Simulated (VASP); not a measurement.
# CdSb2O4 (F-43m) in VASP: further runs, part 2 of 2

VASP 6.6.1. Earlier steps stand in the parts before.

## (3) Relaxation of cell and atoms, PBE

This run uses another cell than the first one, of 21.10 Å³/atom.

INCAR reads:

```
SYSTEM = CdSb2O4
  PREC = Accurate
  ENCUT = 600
  EDIFF = 1E-7
  ISMEAR = 0
  SIGMA = 0.15
  LREAL = .FALSE.
  LASPH = .TRUE.
  NELM = 120
  ALGO = Normal
  ISIF = 3
  LWAVE = .FALSE.
  LCHARG = .FALSE.
  GGA = PE
  IBRION = 2
  NSW = 36
  EDIFFG = -0.08
  GGA_COMPAT = .FALSE.
  NELMIN = 4
```

KPOINTS reads:

```
regular mesh
0
G
  3 3 3
  0 0 0
```

POSCAR reads:

```
CdSb2O4
1.0
    0.0000000000      4.1952130300      4.1952130300
    4.1952130300      0.0000000000      4.1952130300
    4.1952130300      4.1952130300      0.0000000000
Cd Sb O
1 2 4
Direct
    0.0000000000      0.0000000000      0.0000000000
    0.5000000000      0.5000000000      0.5000000000
    0.2500000000      0.2500000000      0.2500000000
    0.8721182500      0.8721182500      0.8721182500
    0.8721182500      0.8721182500      0.3836452400
    0.8721182500      0.3836452400      0.8721182500
    0.3836452400      0.8721182500      0.8721182500
```

Potentials or basis: VASP PAW PBE potentials, release 64 (Cd, Sb, O).

Command:

```console
cat potpaw_PBE.64/Cd/POTCAR potpaw_PBE.64/Sb/POTCAR potpaw_PBE.64/O/POTCAR > POTCAR
mpirun -np 1 vasp_std > vasp.out
```

OUTCAR:

```text
SYSTEM = CdSb2O4
   PREC = Accurate
   ENCUT = 600
   EDIFF = 1E-7
   ISMEAR = 0
   LREAL = .FALSE.
   LASPH = .TRUE.
   NELM = 120
   ISIF = 3
   GGA = PE
   IBRION = 2
   NSW = 36
   EDIFFG = -0.08
   NELMIN = 4

 ion  position               nearest neighbor table
   1  0.000  0.000  0.000-   5 1.86   6 1.86   7 1.86   4 1.86   3 3.63   3 3.63   3 3.63   3 3.63

   2  0.500  0.500  0.500-   3 3.63   3 3.63   3 3.63   3 3.63
   3  0.250  0.250  0.250-   1 3.63   1 3.63   1 3.63   1 3.63   2 3.63   2 3.63   2 3.63   2 3.63

   4  0.872  0.872  0.872-   1 1.86
   5  0.872  0.872  0.384-   1 1.86
   6  0.872  0.384  0.872-   1 1.86
   7  0.384  0.872  0.872-   1 1.86

  LATTYP: Found a face centered cubic cell.
 ALAT       =     8.3904260600

  Lattice vectors:

 A1 = (   0.0000000000,   4.1952130300,   4.1952130300)
 A2 = (   4.1952130300,   0.0000000000,   4.1952130300)
 A3 = (   4.1952130300,   4.1952130300,   0.0000000000)

Analysis of symmetry for initial positions (statically):
=====================================================================
[... 140 lines left out ...]
   AEXX    =    0.0000 exact exchange contribution
   IVDW    =     0    specifies the selected vdW correction
   LEPSILON=     F    determine dielectric tensor
   LRPA    =     F    only Hartree local field effects (RPA)
 conjugate gradient relaxation of ions
 non-spin polarized calculation
 Gauss-broadening in eV      SIGMA  =   0.15
  energy-cutoff  :      600.00
  volume of cell :      147.67
 maximum number of plane-waves:      4957
   NGX = 23   NGY = 23   NGZ = 23

--------------------------------------- Ionic step        1  -------------------------------------------

 number of electron      46.0000005 magnetization

 Free energy of the ion-electron system (eV)
  ---------------------------------------------------
  ext. energy  EPLUGINS =         0.00000000
  ---------------------------------------------------
  free energy    TOTEN  =       -20.21657914 eV

  energy without entropy =      -20.10183835  energy(sigma->0) =      -20.15920875

------------------------ aborting loop because EDIFF is reached ----------------------------------------

  FORCE on cell =-STRESS in cart. coord.  units (eV):
  Direction    XX          YY          ZZ          XY          YZ          ZX
  --------------------------------------------------------------------------------------
  -------------------------------------------------------------------------------------
  Total        1.6841164      1.6841164      1.6841164      0.0000000     -0.0000000      0.0000000
  in kB       18.2721912     18.2721912     18.2721912      0.0000000     -0.0000000      0.0000000
  external PRESSURE =      18.2721912 kB  Pullay stress =       0.0000000 kB
[... 446 lines left out ...]
--------------------------------------- Ionic step        6  -------------------------------------------

 number of electron      45.9999997 magnetization

 Free energy of the ion-electron system (eV)
  ---------------------------------------------------
  ext. energy  EPLUGINS =         0.00000000
  ---------------------------------------------------
  free energy    TOTEN  =       -22.93318358 eV

  energy without entropy =      -22.80744697  energy(sigma->0) =      -22.87031527

 E-fermi :   3.9745     XC(G=0): -10.3056

 val. band max:        3.9129437574   @ k =   0.3333   0.3333   0.0000
 cond. band min:       3.9952586735   @ k =  -0.3333   0.3333   0.0000
 fundamental gap:      0.0823149161
 Fermi energy:         3.9745102552
[... 152 lines left out ...]
  FREE ENERGIE OF THE ION-ELECTRON SYSTEM (eV)
  ---------------------------------------------------
  free  energy   TOTEN  =       -22.9331835771 eV

  energy  without entropy=      -22.8074469701  energy(sigma->0) =      -22.87031527

 reached required accuracy - stopping structural energy minimisation
```

OSZICAR:

```text
N       E                     dE             d eps       ncg     rms          rms(c)
DAV:   1     0.382799415987E+03    0.38280E+03   -0.23104E+04   216   0.169E+03
DAV:   2     0.108810124977E+02   -0.37192E+03   -0.36104E+03   269   0.352E+02
DAV:   3    -0.327846941214E+02   -0.43666E+02   -0.40678E+02   277   0.123E+02
[... 82 lines left out ...]
DAV:   5    -0.229332652102E+02    0.41777E-03   -0.29383E-03   236   0.285E-01    0.879E-02
DAV:   6    -0.229331863806E+02    0.78830E-04   -0.28743E-04   271   0.130E-01    0.392E-02
DAV:   7    -0.229331834663E+02    0.29143E-05   -0.36874E-05   242   0.485E-02    0.109E-02
DAV:   8    -0.229331834858E+02   -0.19494E-07   -0.69661E-06   250   0.348E-02    0.427E-03
DAV:   9    -0.229331835771E+02   -0.91305E-07   -0.73857E-07   260   0.649E-03
   6 F= -.22933184E+02 E0= -.22870315E+02  d E =-.151773E+01
```

CONTCAR:

```text
CdSb2O4
   1.00000000000000
     0.0000000000000000    3.8855695436098880    3.8855695436098880
     3.8855695436098880    0.0000000000000000    3.8855695436098880
     3.8855695436098880    3.8855695436098880   -0.0000000000000000
  Cd              Sb              O
     1     2     4
Direct
     0.0000000000000000    0.0000000000000000    0.0000000000000000
     0.5000000000000000    0.5000000000000000    0.5000000000000000
     0.2500000000000000    0.2500000000000000    0.2500000000000000
     0.8479098226504697    0.8479098226504697    0.8479098226504697
     0.8479098226504697    0.8479098226504697    0.4562705220485903
     0.8479098226504697    0.4562705220485903    0.8479098226504697
     0.4562705220485903    0.8479098226504697    0.8479098226504697

  0.00000000E+00  0.00000000E+00  0.00000000E+00
  0.00000000E+00  0.00000000E+00  0.00000000E+00
  0.00000000E+00  0.00000000E+00  0.00000000E+00
  0.00000000E+00  0.00000000E+00  0.00000000E+00
  0.00000000E+00  0.00000000E+00  0.00000000E+00
  0.00000000E+00  0.00000000E+00  0.00000000E+00
  0.00000000E+00  0.00000000E+00  0.00000000E+00
```

Run time: 3.9 min. Hardware: 1 thread of Intel Xeon (Emerald Rapids), shared host; peak memory 0.35 GiB.

What came out:

```
Free energy                           : -22.9332 eV
Relaxed volume                        : 16.76 Å³/atom
Relaxed cell                          : a = 5.495 Å, b = 5.495 Å, c = 5.495 Å, α = 60.00°, β = 60.00°, γ = 60.00°
Space group after relaxing (to 0.1 Å) : F-43m (No. 216)
Energy gained by relaxing             : 388.1 meV/atom
Ionic steps                           : 6
Pressure after relaxing               : -0.3 GPa
Largest force after relaxing          : 0.012 eV/Å
Band gap on the k mesh                : zero (bands 23 and 24 overlap by 0.12 eV)
```

Forces in eV/Å, atoms in the order of the input:
```
Cd   0.000  0.000  0.000
Sb   0.000  0.000  0.000
Sb   0.000  0.000  0.000
O    0.007  0.007  0.007
O   -0.007 -0.007  0.007
O   -0.007  0.007 -0.007
O    0.007 -0.007 -0.007
```

Step by step:
```tsv
step	energy change (eV)	largest force (eV/Å)	pressure (GPa)	volume (Å³)
1	0.0000	3.9346	1.83	147.67
2	-1.1974	0.2831	-8.62	152.87
3	-1.1989	0.3716	-8.33	152.62
4	-2.3487	0.4066	-5.75	131.19
5	-2.7155	0.0857	0.33	116.25
6	-2.7166	0.0116	-0.32	117.33
```

Final structure:
```
Cd Sb O
1.0
     0.00000    3.88557    3.88557
     3.88557    0.00000    3.88557
     3.88557    3.88557    0.00000
Cd Sb O
1 2 4
Direct
  0.00000 0.00000 0.00000
  0.50000 0.50000 0.50000
  0.25000 0.25000 0.25000
  0.84791 0.84791 0.84791
  0.84791 0.84791 0.45627
  0.84791 0.45627 0.84791
  0.45627 0.84791 0.84791
```

Caveat: the k points lie up to 0.47 Å⁻¹ apart in the final cell; the volume moved by over 15 % at a fixed basis, so the end points are rough; semilocal functionals underestimate gaps, and a narrow one can read as zero; spin-orbit coupling is left out, which moves the levels of the heavy elements.

The gap in the log of VASP goes by the Fermi energy; the results here count the filled bands.